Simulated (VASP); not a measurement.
# Pb (P6_3/mmc) in VASP: a series of runs, part 2 of 2

VASP 6.6.1. The steps go on from the part before.

## 3. Electric field gradients, PBEsol (equal xx and yy strain of +2 %)

INCAR

```
SYSTEM = Pb
PREC     = Accurate       ! precision mode
ENCUT    = 520            ! plane-wave cutoff, eV
EDIFF    = 1E-8           ! SCF threshold, eV
ISMEAR   = -1             ! smearing method
SIGMA    = 0.08           ! smearing width, eV
LREAL    = .False.        ! projectors in reciprocal space
LASPH    = .True.         ! aspherical terms in the spheres
NELM     = 100            ! most SCF steps
ALGO     = Normal         ! electronic algorithm
ISIF     = 2              ! what is computed and relaxed
LWAVE    = .False.        ! write WAVECAR
LCHARG   = .False.        ! write CHGCAR
GGA      = PS             ! functional
LEFG     = .True.       
NBANDS   = 21             ! bands
```

KPOINTS

```
Automatic mesh
0
Gamma
  14 14 8
  0 0 0
```

POSCAR

```
Pb
1.0
    3.5496007044      0.0000000000      0.0000000000
   -1.7748003522      3.0740443833      0.0000000000
    0.0000000000      0.0000000000      5.5900000000
Pb
2
Direct
    0.3333333333      0.6666666667      0.2500000000
    0.6666666667      0.3333333333      0.7500000000
```

Potentials or basis: VASP PAW PBE potentials, release 64 (Pb_d).

Command:

```bash
> cat potpaw_PBE.64/Pb_d/POTCAR > POTCAR
> mpirun -np 1 vasp_std > vasp.out
```

OUTCAR:

```text
SYSTEM = Pb
   PREC = Accurate
   ENCUT = 520
   EDIFF = 1E-8
   ISMEAR = -1
   LREAL = .False.
   LASPH = .True.
   NELM = 100
   ISIF = 2
   GGA = PS

 ion  position               nearest neighbor table
   1  0.333  0.667  0.250-   2 3.47   2 3.47   2 3.47   2 3.47   2 3.47   2 3.47
   2  0.667  0.333  0.750-   1 3.47   1 3.47   1 3.47   1 3.47   1 3.47   1 3.47

  LATTYP: Found a hexagonal cell.
 ALAT       =     3.5496007044
 C/A-ratio  =     1.5748250199

  Lattice vectors:

 A1 = (   3.5496007044,   0.0000000000,   0.0000000000)
 A2 = (  -1.7748003522,   3.0740443833,   0.0000000000)
[... 791 lines left out ...]
  free  energy   TOTEN  =        -7.9677944546 eV

  energy  without entropy=       -7.9425941599  energy(sigma->0) =       -7.95519431

 Electric field gradients (V/A^2)
---------------------------------------------------------------------
 ion       V_xx      V_yy      V_zz      V_xy      V_xz      V_yz
---------------------------------------------------------------------
   1      30.495    30.496   -60.990     0.001     0.000    -0.000
   2      30.495    30.496   -60.990     0.001    -0.000     0.000
---------------------------------------------------------------------

 Electric field gradients after diagonalization (V/A^2)
 (convention: |V_zz| > |V_xx| > |V_yy|)
----------------------------------------------------------------------
 ion       V_xx      V_yy      V_zz     asymmetry (V_yy - V_xx)/ V_zz
----------------------------------------------------------------------
   1      30.496    30.494   -60.990       0.000
   2      30.496    30.494   -60.990       0.000
----------------------------------------------------------------------

           NMR quadrupolar parameters

 Cq : quadrupolar parameter    Cq=e*Q*V_zz/h
 eta: asymmetry parameters     (V_yy - V_xx)/ V_zz
 Q  : nuclear electric quadrupole moment in mb (millibarn)
----------------------------------------------------------------------
 ion       Cq(MHz)       eta       Q (mb)
----------------------------------------------------------------------
   1      -0.147       0.000       1.000
   2      -0.147       0.000       1.000
----------------------------------------------------------------------
```

Run time: 1.7 min. Hardware: 1 thread of Intel Xeon Platinum 8488C (Sapphire Rapids), shared host; peak memory 0.25 GiB.

Results:

- Free energy: -7.9678 eV
- Pressure: -0.8 GPa
- Band gap on the k mesh: zero (bands 14 and 15 overlap by 6.94 eV)
- Largest electric field gradient by atom: Pb -61.0 V/Å²

Electric field gradients, principal values (V/Å²):
| atom | least | middle | greatest (by size) |
| --- | --- | --- | --- |
| 1 Pb | 30.494 | 30.496 | -60.990 |
| 2 Pb | 30.494 | 30.496 | -60.990 |

Caveat: the cell differs from its parent crystal (equal xx and yy strain of +2 %); without QUAD_EFG the Cq values of the log hold for a quadrupole moment of 1 mb, not for the nuclei; the PAW data sets were made with another functional, which shifts forces and pressure a little; spin-orbit coupling is left out, which moves the levels of the heavy elements.

## 4. Electric field gradients, PBEsol (30.49 Å³/atom)

INCAR

```
SYSTEM = Pb
PREC = Accurate
ENCUT = 520
EDIFF = 1E-8
ISMEAR = -1
SIGMA = 0.08
LREAL = .False.
LASPH = .True.
NELM = 80
ALGO = Normal
ISIF = 2
LWAVE = .False.
LCHARG = .False.
GGA = PS
LEFG = .True.
NBANDS = 21
```

KPOINTS

```
regular mesh
0
Gamma
  14 14 8
  0 0 0
```

POSCAR

```
Pb
1.0
    3.5257954250      0.0000000000      0.0000000000
   -1.7628977125      3.0534284065      0.0000000000
    0.0000000000      0.0000000000      5.6635610674
Pb
2
Direct
    0.3333333333      0.6666666667      0.2500000000
    0.6666666667      0.3333333333      0.7500000000
```

Potentials or basis: VASP PAW PBE potentials, release 64 (Pb_d).

Command:

```bash
> cat potpaw_PBE.64/Pb_d/POTCAR > POTCAR
> mpirun -np 1 vasp_std > vasp.out
```

OUTCAR:

```text
SYSTEM = Pb
   PREC = Accurate
   ENCUT = 520
   EDIFF = 1E-8
   ISMEAR = -1
   LREAL = .False.
   LASPH = .True.
   NELM = 80
   ISIF = 2
   GGA = PS

 ion  position               nearest neighbor table
   1  0.333  0.667  0.250-   2 3.49   2 3.49   2 3.49   2 3.49   2 3.49   2 3.49
   2  0.667  0.333  0.750-   1 3.49   1 3.49   1 3.49   1 3.49   1 3.49   1 3.49

  LATTYP: Found a hexagonal cell.
 ALAT       =     3.5257954250
 C/A-ratio  =     1.6063215203

  Lattice vectors:

 A1 = (   3.5257954250,   0.0000000000,   0.0000000000)
 A2 = (  -1.7628977125,   3.0534284065,   0.0000000000)
 A3 = (   0.0000000000,   0.0000000000,   5.6635610674)

Analysis of symmetry for initial positions (statically):
=====================================================================
 Subroutine PRICEL returns:
 Original cell was already a primitive cell.

 Routine SETGRP: Setting up the symmetry group for a
 hexagonal supercell.
[... 767 lines left out ...]
  volume of cell :       60.97
      direct lattice vectors                 reciprocal lattice vectors
     3.525795425  0.000000000  0.000000000     0.283623943  0.163750360  0.000000000
    -1.762897713  3.053428407  0.000000000     0.000000000  0.327500719  0.000000000
     0.000000000  0.000000000  5.663561067     0.000000000  0.000000000  0.176567355

 POSITION                                       TOTAL-FORCE (eV/Angst)
 -----------------------------------------------------------------------------------
     -0.00000      2.03562      1.41589        -0.000000     -0.000000      0.000000
      1.76290      1.01781      4.24767         0.000000      0.000000      0.000000
 -----------------------------------------------------------------------------------
    total drift:                               -0.000000      0.000000      0.000000

  FREE ENERGIE OF THE ION-ELECTRON SYSTEM (eV)
  ---------------------------------------------------
  free  energy   TOTEN  =        -7.9773597356 eV

  energy  without entropy=       -7.9517584775  energy(sigma->0) =       -7.96455911

 Electric field gradients (V/A^2)
---------------------------------------------------------------------
 ion       V_xx      V_yy      V_zz      V_xy      V_xz      V_yz
---------------------------------------------------------------------
   1      22.348    22.349   -44.697     0.001     0.000    -0.000
   2      22.348    22.349   -44.697     0.001    -0.000     0.000
---------------------------------------------------------------------

 Electric field gradients after diagonalization (V/A^2)
 (convention: |V_zz| > |V_xx| > |V_yy|)
----------------------------------------------------------------------
 ion       V_xx      V_yy      V_zz     asymmetry (V_yy - V_xx)/ V_zz
----------------------------------------------------------------------
   1      22.349    22.348   -44.697       0.000
   2      22.349    22.348   -44.697       0.000
----------------------------------------------------------------------

           NMR quadrupolar parameters

 Cq : quadrupolar parameter    Cq=e*Q*V_zz/h
 eta: asymmetry parameters     (V_yy - V_xx)/ V_zz
 Q  : nuclear electric quadrupole moment in mb (millibarn)
----------------------------------------------------------------------
 ion       Cq(MHz)       eta       Q (mb)
----------------------------------------------------------------------
   1      -0.108       0.000       1.000
   2      -0.108       0.000       1.000
----------------------------------------------------------------------
```

Wall time 1.9 min (1 thread of Intel Xeon Platinum 8488C (Sapphire Rapids), shared host); peak memory 0.25 GiB.

Results:

```yaml
Free_energy: -7.9774 eV
Pressure: -0.9 GPa
Band_gap_on_the_k_mesh: zero (bands 14 and 15 overlap by 7.12 eV)
Largest_electric_field_gradient_by_atom: Pb -44.7 V/Å²
```

Stress tensor (GPa, compression positive):
```
-1.42  0.00  0.00
 0.00 -1.42  0.00
 0.00  0.00  0.07
```

Levels at points of the mesh, in eV from the Fermi level:
```tsv
k point	band 12	band 13	band 14	band 15	band 16	band 17
(0.00, 0.00, 0.00)	-7.95	-4.10	5.39	5.39	7.21	7.21
(0.50, 0.00, 0.00)	-7.12	-2.83	-1.35	-0.47	1.78	1.95
(0.00, 0.00, 0.50)	-10.46	0.96	0.96	6.26	6.26	6.26
(0.50, 0.00, 0.50)	-7.53	-3.63	-3.63	3.35	3.35	3.63
```

Electric field gradients, principal values (V/Å²):
| atom | least | middle | greatest (by size) |
| --- | --- | --- | --- |
| 1 Pb | 22.348 | 22.349 | -44.697 |
| 2 Pb | 22.348 | 22.349 | -44.697 |

Caveat: without QUAD_EFG the Cq values of the log hold for a quadrupole moment of 1 mb, not for the nuclei; the PAW data sets were made with another functional, which shifts forces and pressure a little; spin-orbit coupling is left out, which moves the levels of the heavy elements.
